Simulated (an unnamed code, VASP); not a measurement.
# Si3C2 in VASP and in the unnamed code

```xyz
10
Lattice="3.1144 0.0000 0.0000 -1.5572 2.6971 0.0000 0.0000 0.0000 15.9297" Properties=species:S:1:pos:R:3 pbc="T T T"
Si    0.0000    1.7981    3.9824
Si    0.0000    1.7981    9.3857
Si    0.0000    1.7981   14.5088
Si    1.5572    0.8990    1.4209
Si    1.5572    0.8990    6.5440
Si    1.5572    0.8990   11.9473
C     0.0000    1.7981    1.4140
C     0.0000    1.7981    6.5509
C     1.5572    0.8990    9.3788
C     1.5572    0.8990   14.5157
```

Alike in both runs: functional PBE; k mesh 12 × 12 × 4; occupations gaussian, width 0.1 eV; no spin polarisation.

The unnamed code relaxed the structure, and its values are those at the end. VASP's run is a single point on that final structure, the one shown.

```csv
,VASP,unnamed code
version,VASP 6.6.1,unnamed code
potentials or method,"VASP PAW PBE potentials, release 64 (Si, C)","scalar-relativistic, plane waves, PAW"
plane-wave cutoff (eV),520,420
valence electrons in the cell,40,40
```

```csv
,VASP,unnamed code,unnamed code less VASP
gap on the k mesh at the Fermi level (eV),none,none,-
pressure (GPa),-0.1,0.0,+0.07
```

A gap of «none» marks a metal or a gap that the smearing closes.

Run times:

- unnamed code: 97 s of wall time on 1 thread of an Intel Xeon at 2.7 GHz, started by `dft run input.yaml --threads 1 --pin off --max-ram 2560MiB --backend cpu --events-out ev --progress --plain --runs-dir out`.

Each run was timed once on a host shared with other jobs, which can slow it. The unnamed code's time covers its whole relaxation, of 6 steps. The unnamed code was a development build. These times show the scale of the cost.
